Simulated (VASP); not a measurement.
A run of VASP 6.6.1 is set up as follows.

INCAR

```
SYSTEM = CaSe
ALGO = Normal ; EDIFF = 1E-7
ENCUT = 520 ; GGA = PE
ISIF = 2 ; ISMEAR = 0
LASPH = .TRUE. ; LCHARG = .FALSE.
LREAL = .FALSE. ; LWAVE = .FALSE.
NBANDS = 42 ; NELM = 100
PREC = Accurate ; SIGMA = 0.1
```

The input KPOINTS:

```
k-points
0
G
  2 2 4
  0 0 0
```

POSCAR

```
CaSe
1.0
   -3.0342200000      5.9766250000      2.9199210000
    3.0411890000     -3.0083490000      5.8868840000
    2.9322480000      2.9297430000      0.0151680000
Ca Se
4 4
Direct
    0.9890076840      0.9984824079      1.0038622856
    0.9974620367      0.4890810727      0.5035015055
    0.4962360957      0.7397138065      0.7671697601
    0.4996697600      0.2288526730      0.2661943149
    0.2618731795      0.3890525324      0.8736732216
    0.2332972910      0.8553955865      0.3986517027
    0.7588911457      0.1319894436      0.5889545659
    0.7440480419      0.6195075909      0.1520419755
```

Potentials or basis: VASP PAW PBE potentials, release 64 (Ca_sv, Se).

The run is started by

```console
$ cat potpaw_PBE.64/Ca_sv/POTCAR potpaw_PBE.64/Se/POTCAR > POTCAR
$ mpirun -np 1 vasp_std > vasp.out
```

Question: Predict the largest force.

Answer: 1.109 eV/Å.

Question: Predict the band gap on the k mesh.

Answer: 1.92 eV.

Question: Estimate the pressure.

Answer: 1.8 GPa.

Stress tensor (GPa, compression positive):
```
 1.16  0.68 -0.19
 0.68  1.25  0.14
-0.19  0.14  2.87
```

Caveat: the k points lie up to 0.46 Å⁻¹ apart; forces of over 1 eV/Å act on the atoms, so gaps and moduli don't describe the material at rest. A k mesh can miss the band edges.

The PBE single point behind this (8 atoms in its input) took 71 s (wall time) on one MPI rank of Intel Xeon 6975P-C (Granite Rapids). The host was shared, so the time is rough.
